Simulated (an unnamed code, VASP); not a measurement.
## Two plane-wave programs on Ta7Ti

The input INCAR:

```
SYSTEM = Ta7Ti
  ALGO = Fast
  EDIFF = 1E-6
  EDIFFG = -0.01
  ENCUT = 600
  GGA = PE
  IBRION = 2
  ISIF = 3
  ISMEAR = 0
  LASPH = .TRUE.
  LCHARG = .FALSE.
  LREAL = .FALSE.
  LWAVE = .FALSE.
  NELM = 100
  NSW = 100
  PREC = Accurate
  SIGMA = 0.1
```

Contents of KPOINTS:

```
k-points
0
G
  6 6 10
  0 0 0
```

The input POSCAR:

```
Ta7Ti
1.0
    6.6773057101      0.0000000000      0.0000000000
    0.0000000000      6.6773057101      0.0000000000
    0.0000000000      0.0000000000      3.2585431802
Ti Ta
1 7
Direct
    0.0000000000      0.0000000000      0.0000000000
    0.7489818423      0.2510181577      0.5000000000
    0.5000000000      0.5000000000      0.0000000000
    0.2510181577      0.2510181577      0.5000000000
    0.0000000000      0.5000000000      0.0000000000
    0.5000000000      0.0000000000      0.0000000000
    0.2510181577      0.7489818423      0.5000000000
    0.7489818423      0.7489818423      0.5000000000
```

Input for the unnamed code:

```yaml
crystal:
  lattice:
    - [6.6773057101, 0.0, 0.0]
    - [0.0, 6.6773057101, 0.0]
    - [0.0, 0.0, 3.2585431802]
  atoms:
    - { symbol: Ti, position: [0.0, 0.0, 0.0] }
    - { symbol: Ta, position: [0.7489818423, 0.2510181577, 0.5] }
    - { symbol: Ta, position: [0.5, 0.5, 0.0] }
    - { symbol: Ta, position: [0.2510181577, 0.2510181577, 0.5] }
    - { symbol: Ta, position: [0.0, 0.5, 0.0] }
    - { symbol: Ta, position: [0.5, 0.0, 0.0] }
    - { symbol: Ta, position: [0.2510181577, 0.7489818423, 0.5] }
    - { symbol: Ta, position: [0.7489818423, 0.7489818423, 0.5] }
basis:
  ecutwfc: 420
kpoints:
  mp_grid: { grid: [6, 6, 10] }
hamiltonian:
  xc: pbe
scf:
  occupations: { method: gaussian, width: 0.1 }
output:
  forces: true
  stress: true
  eigenvalues: true
  write_density: true
  write_potential: true
  elf: true
  volumetric_format: npy
relax:
  adjacent_minimum: "off"
  f_tol: 0.01
  max_steps: 80
  cell: { stress_tol: 0.05 }
```

Alike in both runs: task relaxation of cell and atoms; functional PBE; k mesh 6 × 6 × 10; occupations gaussian, width 0.1 eV; no spin polarisation.

|  | VASP | unnamed code |
| --- | --- | --- |
| version | VASP 6.6.1 | unnamed code |
| potentials or method | VASP PAW PBE potentials, release 64 (Ti_sv, Ta_pv) | scalar-relativistic, plane waves, PAW |
| plane-wave cutoff (eV) | 600 | 420 |
| valence electrons in the cell | 89 | 103 |

VASP gave:

```
gap on the k mesh at the Fermi level, each at its own relaxed structure (eV)  : none
relaxed volume (Å³/atom)                                                      : 18.15
relaxed length of the cell vector where the two differ most in proportion (Å) : 6.613
```

Question: Estimate the unnamed code's values.

Answer: gap on the k mesh at the Fermi level, each at its own relaxed structure (eV): none; relaxed volume (Å³/atom): 18.14; relaxed length of the cell vector where the two differ most in proportion (Å): 6.611.

A gap of «none» marks a metal or a gap that the smearing closes. VASP's potentials hold 89 valence electrons a cell and the unnamed code's 103, so a difference there can come from the potentials and not from the codes.

Neither program's run includes spin-orbit coupling.

Cost of the runs:

- unnamed code: 154 s of wall time on 1 thread of an AMD EPYC 7R43 (Zen 3), started by `dft run input.yaml --threads 1 --pin off --max-ram 2560MiB --backend cpu --events-out ev --progress --plain --runs-dir out`.

Each time is that of a single run on a host shared with other jobs, which can slow it. The unnamed code's time covers its whole relaxation, of 6 steps. The unnamed code was a development build. These times show the scale of the cost.
